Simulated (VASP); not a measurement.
Here is a VASP 6.6.1 calculation.

INCAR

```
SYSTEM = Cu7Cl8
PREC = Accurate
ENCUT = 520
EDIFF = 1E-6
ISMEAR = -1
SIGMA = 0.05
LREAL = .False.
LASPH = .True.
NELM = 120
ALGO = Normal
ISIF = 2
LWAVE = .False.
LCHARG = .False.
GGA = PE
IVDW = 12
NBANDS = 80
NELECT = 134.0
GGA_COMPAT = .False.
```

The input KPOINTS:

```
Automatic mesh
0
Gamma
  2 2 2
  0 0 0
```

POSCAR

```
Cu7Cl8
1.0
    6.5445240000      0.0000000000      0.0000000000
    0.0000000000      6.5445240000      0.0000000000
    0.0000000000      0.0000000000      6.5445240000
Cu Cl
7 8
Direct
    0.5476181308      0.4695681458      0.4740146113
    0.7261949074      0.2999607000      0.1034911019
    0.4337061030      0.9513908116      0.3943755115
    0.3497427773      0.1000531131      0.8388081394
    0.0880736322      0.3577647511      1.0476544971
    0.9345981465      0.1240884746      0.6467391670
    0.6359056824      0.8535227314      0.0560468569
    0.2156459354     -0.0396973103      0.1260748681
    0.0988154372      0.8350187118      0.5851304083
    0.8338268757      0.4256230094      0.8064452052
    0.8142226998      0.6404743874      0.3287481259
    0.6786131428      0.9061468794      0.7514679448
    0.7359893554      0.0836424467      0.3606679416
    0.3207414321      0.4540131566      0.2591479533
    0.3515610914      0.4042921991      0.7442710883
```

Potentials or basis: VASP PAW PBE potentials, release 64 (Cu, Cl).

Launch:

```bash
$ cat potpaw_PBE.64/Cu/POTCAR potpaw_PBE.64/Cl/POTCAR > POTCAR
$ mpirun -np 1 vasp_std > vasp.out
```

What does it give for the largest force?

2.555 eV/Å.

Predict the dispersion energy per atom.

-0.292 eV.

Forces in eV/Å, atoms in the order of the input:
```
Cu   1.657  0.405  1.048
Cu  -0.314  0.140  0.056
Cu  -1.002 -0.390  0.276
Cu  -0.107 -1.185  0.252
Cu  -0.101 -0.104 -0.581
Cu   0.723  0.583  0.624
Cu   0.046 -0.360  1.778
Cl  -0.128 -0.166 -0.460
Cl   2.358  0.721  0.670
Cl   0.609 -0.488  0.338
Cl  -0.992 -1.033 -1.161
Cl  -1.344 -0.393  0.087
Cl  -0.051  1.282 -1.224
Cl  -1.367  0.084 -1.577
Cl   0.013  0.904 -0.125
```

Caveat: the k points lie up to 0.48 Å⁻¹ apart; the cell carries a net charge on a neutralising background, which shifts energy and pressure; the atoms stand as in a frame of molecular dynamics.

Timing: the PBE+D3(BJ) single point behind this (15 atoms in its input) needed 6.4 min on one MPI rank of Intel Xeon 8481C. The host was shared with other jobs, which can slow a run.
